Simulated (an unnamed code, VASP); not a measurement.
# AlGa3N4: VASP beside the unnamed code

```
Al Ga N
1.0
     5.13892    0.00000    0.00002
     0.00000    3.16341    0.00000
    -0.00369    0.00000    5.47699
Al Ga N
1 3 4
Cartesian
  0.0005 1.5918 3.6548
  2.5640 1.5689 1.8351
  2.5625 0.1050 4.5539
  5.1376 -0.0974 0.9102
  0.6124 1.5046 1.8655
  0.5999 0.0102 4.5236
  3.1867 -0.0100 0.9103
  3.2440 1.6653 3.6546
```

Change from the starting cell: mode 4 (143.8 1/cm) frozen in, largest displacement +0.105 Å.

Alike in both runs: task single point; functional r2SCAN; k mesh 6 × 8 × 4; occupations gaussian, width 0.05 eV; no spin polarisation.

|  | VASP | unnamed code |
| --- | --- | --- |
| version | VASP 6.6.1 | unnamed code |
| potentials or method | VASP PAW PBE potentials, release 64 (Al, Ga_d, N) | scalar-relativistic, plane waves, PAW |
| plane-wave cutoff (eV) | 520 | 500 |
| valence electrons in the cell | 62 | 62 |

|  | VASP | unnamed code | unnamed code less VASP |
| --- | --- | --- | --- |
| gap on the k mesh at the Fermi level (eV) | 2.85 | 2.85 | +0.001 |
| least direct gap on the mesh (eV) | 2.85 | 2.85 | +0.001 |
| pressure (GPa) | 0.6 | -0.1 | -0.77 |
| traceless stress, the component that is largest in VASP (GPa) | -0.33 | -0.29 | +0.038 |
| rms of the force components (eV/Å) | 0.162 | 0.160 | -0.0027 |

VASP's potentials were made for PBE, not for r2SCAN. Atom by atom the forces differ by 0.029 eV/Å (rms over components).

Run times:

- unnamed code: 9.2 s of wall time on 2 threads of an AMD EPYC 9R45 (Zen 5), started by `dft run input.yaml --threads 2 --pin off --max-ram 5120MiB --backend cpu --events-out ev --progress --plain --runs-dir out`.

Each time is that of a single run on a host shared with other jobs, which can slow it. A run may also have computed things that aren't shown. The unnamed code was a development build.
